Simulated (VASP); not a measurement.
# InGaAs2 (P1) in VASP: single point with PBEsol

Aim: the single point of InGaAs2 with PBEsol.

Everything below comes from runs of VASP 6.6.1. Logs are shortened: lines on timing, memory, paths and dates and some standing lists are left out, and cuts for length are marked.

**1. The cell of the first run**

The typed cell holds 4 atoms: a = 4.046 Å, b = 4.593 Å, c = 5.945 Å, α = 102.02°, β = 92.07°, γ = 79.76°.

**2. Single point, PBEsol (atoms moved at random and the cell strained at random)**

INCAR

```
PREC = Accurate
ENCUT = 500
EDIFF = 1E-6
ISMEAR = 0
SIGMA = 0.15
LREAL = F
LASPH = T
NELM = 120
ALGO = Normal
ISIF = 2
LWAVE = F
LCHARG = F
GGA = PS
NBANDS = 26
GGA_COMPAT = F
```

KPOINTS

```
regular mesh
0
Gamma
  8 8 6
```

POSCAR

```
InGaAs2
1.0
    4.0277212093      0.3822351250     -0.0533884440
    0.3822351250      4.5546206328     -0.4565293166
   -0.0760609110     -0.6504035919      5.9084792868
In Ga As
1 1 2
Direct
    0.0053942915     -0.0659706593      0.5383919807
    0.5635745200      0.6845181989      0.0197111269
    0.4655762510     -0.0666189404      0.6943329017
   -0.0345450625      0.4480714008      0.2475639907
```

Potentials or basis: VASP PAW PBE potentials, release 64 (In_d, Ga_d, As).

Command:

```console
$ cat potpaw_PBE.64/In_d/POTCAR potpaw_PBE.64/Ga_d/POTCAR potpaw_PBE.64/As/POTCAR > POTCAR
$ mpirun -np 1 vasp_std > vasp.out
```

OUTCAR:

```text
PREC = Accurate
   ENCUT = 500
   EDIFF = 1E-6
   ISMEAR = 0
   LREAL = F
   LASPH = T
   NELM = 120
   ISIF = 2
   GGA = PS

 ion  position               nearest neighbor table
   1  0.005  0.934  0.538-   3 2.05   3 2.40   4 2.55   4 3.18
   2  0.564  0.685  0.020-   4 2.34   3 2.43
   3  0.466  0.933  0.694-   1 2.05   1 2.40   2 2.43
   4  0.965  0.448  0.248-   2 2.34   1 2.55   1 3.18

  LATTYP: Found a triclinic cell.
 ALAT       =     4.0461700603
 B/A-ratio  =     1.3729670239
 C/A-ratio  =     2.0124041939
 COS(alpha) =     0.0020074647
 COS(beta)  =     0.5708098205
 COS(gamma) =     0.5813206671

  Lattice vectors:

 A1 = (  -4.0277212093,  -0.3822351250,   0.0533884440)
 A2 = (  -3.6454860843,   4.1723855078,  -0.4031408726)
 A3 = (  -4.3338954233,  -4.2864521659,  -5.3985615262)

Analysis of symmetry for initial positions (statically):
=====================================================================
 Subroutine PRICEL returns:
 Original cell was already a primitive cell.

 Routine SETGRP: Setting up the symmetry group for a
 triclinic supercell.

 Subroutine GETGRP returns: Found  1 space group operations
 (whereof  1 operations were pure point group operations)
 out of a pool of  2 trial point group operations.

The static configuration has the point symmetry C_1 .

Analysis of symmetry for dynamics (positions and initial velocities):
=====================================================================
 Subroutine PRICEL returns:
 Original cell was already a primitive cell.

 Routine SETGRP: Setting up the symmetry group for a
 triclinic supercell.

 Subroutine GETGRP returns: Found  1 space group operations
 (whereof  1 operations were pure point group operations)
 out of a pool of  2 trial point group operations.

The dynamic configuration has the point symmetry C_1 .

 Subroutine INISYM returns: Found  1 space group operations
 (whereof  1 operations are pure point group operations),
 and found     1 'primitive' translations

----------------------------------------------------------------------------------------

                                     Primitive cell

  volume of cell :     106.3384

  direct lattice vectors                    reciprocal lattice vectors
     4.027721209  0.382235125 -0.053388444     0.250276075 -0.020911586  0.000919908
     0.382235125  4.554620633 -0.456529317    -0.020911586  0.223754073  0.024361581
    -0.076060911 -0.650403592  5.908479287     0.000645699  0.017099807  0.171138941

  length of vectors
[... 89 lines left out ...]
   NSW    =      0    number of steps for IOM
   IBRION =     -1    ionic relax: 0-MD 1-quasi-New 2-CG
   NFREE  =      0    steps in history (QN), initial steepest desc. (CG)
   ISIF   =      2    stress and relaxation
   ISYM   =      2    0-nonsym 1-usesym 2-fastsym
   POTIM  = 0.5000    time-step for ionic-motion
   TEBEG  =    0.0;   TEEND  =   0.0 temperature during run
   PSTRESS=    0.0 pullay stress
   NELECT =      36.0000    total number of electrons
   NUPDOWN=      -1.0000    fix difference up-down
   EMIN   =  10.00;   EMAX   =-10.00  energy-range for DOS
   EFERMI =   0.00;   METHOD = LEGACY
   ISMEAR =     0;   SIGMA  =   0.15  broadening in eV -4-tet -1-fermi 0-gaus
   EFERMI_NEDOS =   21; number of points for ismear=-14 and -15
   IALGO  =     38    algorithm
   IMIX   =      4    mixing-type and parameters
     AMIX     =   0.40;   BMIX     =  1.00
     AMIX_MAG =   1.60;   BMIX_MAG =  1.00
  volume/ion in A,a.u.               =      26.58       179.40
  Fermi-wavevector in a.u.,A,eV,Ry     =   1.140982  2.156144 17.712623  1.301841
  Thomas-Fermi vector in A             =   2.277684
   LORBIT       =      0    0 simple, 1 ext, 2 COOP (PROOUT), +10 PAW based schemes
   GGA     = PS    functional components
   LHFCALC =     F    Hartree Fock is set to
   AEXX    =    0.0000 exact exchange contribution
   IVDW    =     0    specifies the selected vdW correction
   LEPSILON=     F    determine dielectric tensor
   LRPA    =     F    only Hartree local field effects (RPA)
 non-spin polarized calculation
 Gauss-broadening in eV      SIGMA  =   0.15
  energy-cutoff  :      500.00
  volume of cell :      106.34
 maximum number of plane-waves:      2717
 NGX is ok and might be reduce to    30
   NGX = 15   NGY = 17   NGZ = 21

 number of electron      35.9999999 magnetization

 Free energy of the ion-electron system (eV)
  ---------------------------------------------------
  ext. energy  EPLUGINS =         0.00000000
  ---------------------------------------------------
  free energy    TOTEN  =       -12.70004496 eV

  energy without entropy =      -12.68025394  energy(sigma->0) =      -12.69014945

 E-fermi :   4.1245     XC(G=0):  -9.2909

 val. band max:        4.1240581991   @ k =   0.2500   0.0000   0.3333
 cond. band min:       4.1276002955   @ k =   0.5000   0.0000   0.3333
 fundamental gap:      0.0035420964
 Fermi energy:         4.1244622810

 k-point     1 :       0.0000    0.0000    0.0000
  band No.  band energies     occupation
      1     -12.4790      2.00000
      2     -11.7023      2.00000
      3     -11.4958      2.00000
      4     -11.3469      2.00000
      5     -11.2987      2.00000
      6     -11.2899      2.00000
[... 685 lines left out ...]
     25      10.5811      0.00000
     26      11.2441      0.00000

 [... further k-points ...]

------------------------ aborting loop because EDIFF is reached ----------------------------------------

  FORCE on cell =-STRESS in cart. coord.  units (eV):
  Direction    XX          YY          ZZ          XY          YZ          ZX
  --------------------------------------------------------------------------------------
  -------------------------------------------------------------------------------------
  Total       20.8795931     -1.8474413      5.3110045      0.5232507      3.4786558      7.4592892
  in kB      314.5882925    -27.8349965     80.0197507      7.8837047     52.4121513    112.3874892
  external PRESSURE =     122.2576822 kB  Pullay stress =       0.0000000 kB

 VOLUME and BASIS-vectors are now :
 -----------------------------------------------------------------------------
  energy-cutoff  :      500.00
  volume of cell :      106.34
      direct lattice vectors                 reciprocal lattice vectors
     4.027721209  0.382235125 -0.053388444     0.250276075 -0.020911586  0.000919908
     0.382235125  4.554620633 -0.456529317    -0.020911586  0.223754073  0.024361581
    -0.076060911 -0.650403592  5.908479287     0.000645699  0.017099807  0.171138941

 POSITION                                       TOTAL-FORCE (eV/Angst)
 -----------------------------------------------------------------------------------
      0.33779      3.90604      2.75438        -7.671129      0.352780     -5.289239
      2.53007      3.32032     -0.22613        -0.896981     -0.272914      0.112752
      2.17917      3.97756      3.65148         7.840856      0.588719      6.221786
      4.04102      2.24881      1.20662         0.727254     -0.668584     -1.045299
 -----------------------------------------------------------------------------------
    total drift:                               -0.000586      0.000243     -0.000862

  FREE ENERGIE OF THE ION-ELECTRON SYSTEM (eV)
  ---------------------------------------------------
  free  energy   TOTEN  =       -12.7000449621 eV

  energy  without entropy=      -12.6802539381  energy(sigma->0) =      -12.69014945
```

stdout:

```text
POSCAR found type information on POSCAR InGaAs
 POSCAR found :  3 types and       4 ions
 scaLAPACK will be used
 -----------------------------------------------------------------------------
|                                                                             |
|                                                                             |
|     You enforced a specific xc type in the INCAR file but a different       |
|     I HOPE YOU KNOW WHAT YOU ARE DOING!                                     |
|                                                                             |
 -----------------------------------------------------------------------------

 LDA part: xc-table for (Slater+PW92), standard interpolation
 POSCAR, INCAR and KPOINTS ok, starting setup
 FFT: planning ... GRIDC
 FFT: planning ... GRID_SOFT
 FFT: planning ... GRID
 WAVECAR not read
 entering main loop
```

Wall time 14 min (1 thread of Oxide Virtual Turin-like, shared host); peak memory 0.59 GiB.

What came out:

```yaml
Free_energy: -12.7000 eV
Pressure: 12.2 GPa
Largest_force: 10.027 eV/Å
Band_gap_on_the_k_mesh: zero (bands 18 and 19 overlap by 0.93 eV)
```

Forces in eV/Å, atoms in the order of the input:
```
In  -7.671  0.353 -5.289
Ga  -0.897 -0.273  0.113
As   7.841  0.589  6.222
As   0.727 -0.669 -1.045
```

Stress tensor (GPa, compression positive):
```
31.46  0.79 11.24
 0.79 -2.78  5.24
11.24  5.24  8.00
```

Caveat: the cell differs from its parent crystal (atoms moved at random and the cell strained at random); the stress differs along the axes, from -3 to 31 GPa; the PAW data sets were made with another functional, which shifts forces and pressure a little; spin-orbit coupling is left out, which moves the levels of the heavy elements.
